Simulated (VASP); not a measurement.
Write the native input for VASP 6.6.1 that does the following.

- Task: single point
- Functional: LDA
- Potentials or basis: VASP PAW LDA potentials, release 64 (Mg, O)
- Cutoff: 600 eV
- k mesh: 6 × 6 × 4
- Occupations: gaussian, width 0.1 eV
- Spin: no spin polarisation
- Dipole correction: no
- Further INCAR settings: ALGO = Normal; EDIFF = 1e-06; NBANDS = 16

The structure of MgO lies in POSCAR:

```
MgO
1.0
    2.8525058686      0.0000000000      0.0000000000
    0.0000000000      2.8525058686      0.0000000000
    0.0000000000      0.0000000000      4.3144182532
Mg O
2 2
Direct
    0.0000000000      0.0000000000      0.0000000000
    0.5000000000      0.5000000000      0.5000000000
    0.5000000000      0.5000000000      0.0000000000
    0.0000000000      0.0000000000      0.5000000000
```

These files were run (other wordings do the same):

INCAR

```
SYSTEM = MgO
PREC = Accurate
ENCUT = 600
EDIFF = 1E-6
ISMEAR = 0
SIGMA = 0.1
LREAL = .False.
LASPH = .True.
NELM = 120
ALGO = Normal
ISIF = 2
LWAVE = .False.
LCHARG = .True.
GGA = CA
LELF = .True.
LVHAR = .True.
NBANDS = 16
GGA_COMPAT = .False.
```

KPOINTS

```
Automatic mesh
0
Gamma
  6 6 4
  0 0 0
```

Potentials or basis: VASP PAW LDA potentials, release 64 (Mg, O).

Run with:

```sh
$ cat potpaw_LDA.64/Mg/POTCAR potpaw_LDA.64/O/POTCAR > POTCAR
$ mpirun -np 1 vasp_std > vasp.out
```

It gave:

- Pressure: 4.1 GPa
- Band gap on the k mesh: 5.18 eV

Caveat: the stress differs along the axes, from -7 to 10 GPa.

Wall time 12 s on 1 thread of Intel(R) Xeon(R) Platinum 8259CL CPU @ 2.50GHz (Skylake/Cascade Lake), on a shared host, peak memory 0.14 GiB.
